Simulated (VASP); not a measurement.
A run of VASP 6.6.1:

INCAR

```
PREC = Accurate
ENCUT = 500
EDIFF = 1E-7
ISMEAR = -1
SIGMA = 0.02
LREAL = False
LASPH = True
NELM = 120
ALGO = Normal
ISIF = 3
LWAVE = False
LCHARG = False
GGA = PS
IBRION = 2
NSW = 60
EDIFFG = -0.005
GGA_COMPAT = False
NELMIN = 4
```

File KPOINTS:

```
regular mesh
0
Gamma
  10 10 10
```

Contents of POSCAR:

```
Ge
1.0
    0.0000000000      2.8427949738      2.8427949738
    2.8427949738      0.0000000000      2.8427949738
    2.8427949738      2.8427949738      0.0000000000
Ge
2
Direct
   -0.1250000000     -0.1250000000     -0.1250000000
    0.1250000000      0.1250000000      0.1250000000
```

Potentials or basis: VASP PAW PBE potentials, release 64 (Ge_d).

Command:

```console
$ cat potpaw_PBE.64/Ge_d/POTCAR > POTCAR
$ mpirun -np 1 vasp_std > vasp.out
```

Hardware: 1 thread of Intel Xeon 8481C, on a shared host.

How long does it take, and how much memory?

Wall time 44 s on 1 thread of Intel Xeon 8481C, with other jobs on the host, peak memory 0.18 GiB. Counts: scf iterations 28, k points 47, ion steps 3.
